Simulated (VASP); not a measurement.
Write the native input for VASP 6.6.1 that does the following.

- Task: single point
- Functional: PBE
- Potentials or basis: VASP PAW PBE potentials, release 64 (Ga_d, N, Cu)
- Cutoff: 520 eV
- k mesh: 1 × 1 × 1, shifted
- Occupations: fermi-dirac, width 0.01 eV
- Spin: collinear spin
- Fixed moment: 1 μB
- Dipole correction: no
- Further INCAR settings: LREAL = Auto; ALGO = Normal; EDIFF = 1e-07; NBANDS = 176

The structure of Ga16CuN16 (a cell with a defect) lies in POSCAR:

```
Ga16CuN16
1.0
    6.4372426900      0.0000000000      0.0000000000
   -3.2186213500      5.5748157000      0.0000000000
    0.0000000000      0.0000000000     10.4870679900
Ga N Cu
16 16 1
Direct
    0.3376113070      0.1644206821      0.2489344021
    0.1693643222      0.3325017543      0.4987764936
    0.3395411488      0.1656540861      0.7471081533
    0.1885408704      0.3498704002      0.9982372585
    0.3337990767      0.6671768539      0.2574878891
    0.1685575192      0.8367320556      0.4992649046
    0.3418587094      0.6633024658      0.7358121457
    0.1785836826      0.8123945694      0.9936744007
    0.8410158677      0.1761059114      0.2533303877
    0.6683712387      0.3350738572      0.5003951538
    0.8391779266      0.1653484258      0.7475222824
    0.6704952095      0.3441726334      1.0005552562
    0.8340620377      0.6647432309      0.2535798378
    0.6731244581      0.8377787269      0.4984851824
    0.8404600087      0.6647044852      0.7485841617
    0.5728310607      0.8908732176      1.0226825086
    0.3368837101      0.1683022454      0.4368476493
    0.1753550927      0.3396259360      0.1886851503
    0.3386303032      0.1670157455      0.9349557006
    0.1701213564      0.3277783694      0.6844077875
    0.3363693501      0.6681994886      0.4426978069
    0.1635306884      0.8285251475      0.1928944298
    0.3342471927      0.6484497775      0.9188131525
    0.1736059987      0.8338327669      0.6856010667
    0.8378726428      0.1716447774      0.4392226697
    0.6704566491      0.3377483851      0.1900531208
    0.8474007930      0.1834243597      0.9345333709
    0.6717408082      0.3316039667      0.6867504823
    0.8357396978      0.6669741567      0.4402439275
    0.6709473864      0.8383310322      0.1992788644
    0.8496652507      0.6550917907      0.9319595343
    0.6774333463      0.8346349459      0.6852944032
   -0.0739175758     -0.0558908163      0.0224916059
```

One way to write it, as run:

INCAR

```
SYSTEM = Ga16CuN16
PREC = Accurate ; ENCUT = 520
EDIFF = 1E-7 ; ISMEAR = -1
SIGMA = 0.01 ; LREAL = Auto
LASPH = .True. ; NELM = 150
ALGO = Normal ; ISIF = 2
LWAVE = .False. ; LCHARG = .False.
ISPIN = 2 ; MAGMOM = 0 0 0 0 0 0 0 0.02 0 0 0 0 0.01 0 0 0.08 0 0 0.06 0.02 0 0.07 0.14 0 0 0.03 0.08 0 0.01 0.07 -0.01 0 0
LORBIT = 11 ; NUPDOWN = 1.0
LMAXMIX = 4 ; GGA = PE
NBANDS = 176
```

KPOINTS

```
Automatic mesh
0
Gamma
  1 1 1
  0.25 0.25 0.25
```

Potentials or basis: VASP PAW PBE potentials, release 64 (Ga_d, N, Cu).

Command:

```bash
$ cat potpaw_PBE.64/Ga_d/POTCAR potpaw_PBE.64/N/POTCAR potpaw_PBE.64/Cu/POTCAR > POTCAR
$ mpirun -np 1 vasp_std > vasp.out
```

It gave:

```yaml
Pressure: 7.3 GPa
Largest_force: 0.157 eV/Å
Net_moment: 1.00 μB per cell
Site_moments: Ga -0.00, +0.00, +0.01, +0.04, +0.03, +0.25 (each value once); N +0.00, -0.00, +0.06, +0.01, +0.12, +0.02, -0.01 (each value once); Cu -0.00 μB
Valence_electrons_inside_the_program's_atomic_spheres: Ga 11.81, 11.86, 11.83, 11.91, 11.84, 11.87, 11.92, 11.82, 11.85, 11.98 (each value once); N 3.72, 3.70, 3.73, 3.78, 3.71 (each value once); Cu 10.29
```

Caveat: the k points lie up to 0.56 Å⁻¹ apart; the total moment is fixed, so each spin has its own Fermi level and the state may be an excited one.

Wall time 48 min on 1 thread of Intel(R) Xeon(R) Platinum 8259CL CPU @ 2.50GHz (Skylake/Cascade Lake), on a shared host, peak memory 0.91 GiB.
